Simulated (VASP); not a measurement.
**MgO: G0W0 quasiparticle levels with PBE**

Crystal: MgO.

```xyz
4
Lattice="3.2882 0.0000 0.0000 -1.6441 2.8477 0.0000 0.0000 0.0000 5.0344" Properties=species:S:1:pos:R:3 pbc="T T T"
Mg    0.0000    1.8985   -0.0495
Mg    1.6441    0.9492    2.4677
O     0.0000    1.8985    1.9374
O     1.6441    0.9492    4.4546
```

```
Program                         : VASP 6.6.1
Task                            : G0W0 quasiparticle levels
Functional                      : PBE
Potentials or basis             : VASP PAW PBE potentials, release 64 (Mg_GW, O_GW)
Cutoff                          : 500 eV
k mesh                          : 6 × 6 × 4
Occupations                     : gaussian, width 0.01 eV
Spin                            : no spin polarisation
Dipole correction               : no
GW scheme                       : G0W0
GW iterations                   : 1
Cutoff of the response function : 150
Frequency points                : 96
Empty bands                     : 62
Further INCAR settings          : ALGO = EVGW0; EDIFF = 1e-08; NBANDS = 70
```

The quasiparticle gap is 5.60 eV, the least direct quasiparticle gap is 5.60 eV and the band gap of the starting levels on the mesh is 3.54 eV. The least direct gap of the starting levels on the mesh is 3.54 eV.

Wall time 6.2 min on 1 thread of AMD EPYC 9R45 96-Core Processor (Zen 5), on a shared host, peak memory 0.77 GiB.

Caveat: the k points lie up to 0.37 Å⁻¹ apart; bands, screening cutoff and mesh are small and nothing is extrapolated, so the quasiparticle values aren't converged; the structure was generated, so it needn't be the stable form of MgO.
